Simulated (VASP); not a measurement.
A run of VASP 6.6.1 is set up as follows.

Contents of INCAR:

```
PREC     = Accurate       # precision mode
ENCUT    = 520            # plane-wave cutoff, eV
EDIFF    = 1E-7           # SCF threshold, eV
ISMEAR   = -1             # smearing method
SIGMA    = 0.05           # smearing width, eV
LREAL    = F              # projectors in reciprocal space
LASPH    = T              # aspherical terms in the spheres
NELM     = 80             # most SCF steps
ALGO     = Normal         # electronic algorithm
ISIF     = 2              # what is computed and relaxed
LWAVE    = F              # write WAVECAR
LCHARG   = F              # write CHGCAR
GGA      = PE             # functional
NBANDS   = 16             # bands
```

File KPOINTS:

```
Automatic mesh
0
Gamma
  7 7 5
```

POSCAR

```
HgTe
1.0
   -3.0456030000      3.0456030000      1.5594100000
    3.0456030000     -3.0456030000      1.5594100000
    3.0456030000      3.0456030000     -1.5594100000
Hg Te
1 1
Direct
    0.7586440000      0.2543250000      0.5043020000
   -0.0049470000     -0.0030370000     -0.0017520000
```

Potentials or basis: VASP PAW PBE potentials, release 64 (Hg, Te).

Launch:

```console
$ cat potpaw_PBE.64/Hg/POTCAR potpaw_PBE.64/Te/POTCAR > POTCAR
$ mpirun -np 1 vasp_std > vasp.out
```

**Question.** Predict the largest force.

**Answer.** 0.071 eV/Å.

**Question.** Predict the pressure.

**Answer.** -0.1 GPa.

Stress tensor (GPa, compression positive):
```
 0.65  0.09  0.03
 0.09  0.85  0.01
 0.03  0.01 -1.94
```

The PBE single point behind this (2 atoms in its input) needed 96 s on one MPI rank of Intel Xeon Platinum 8259CL (Skylake/Cascade Lake). The host was shared with other jobs, which can slow a run.
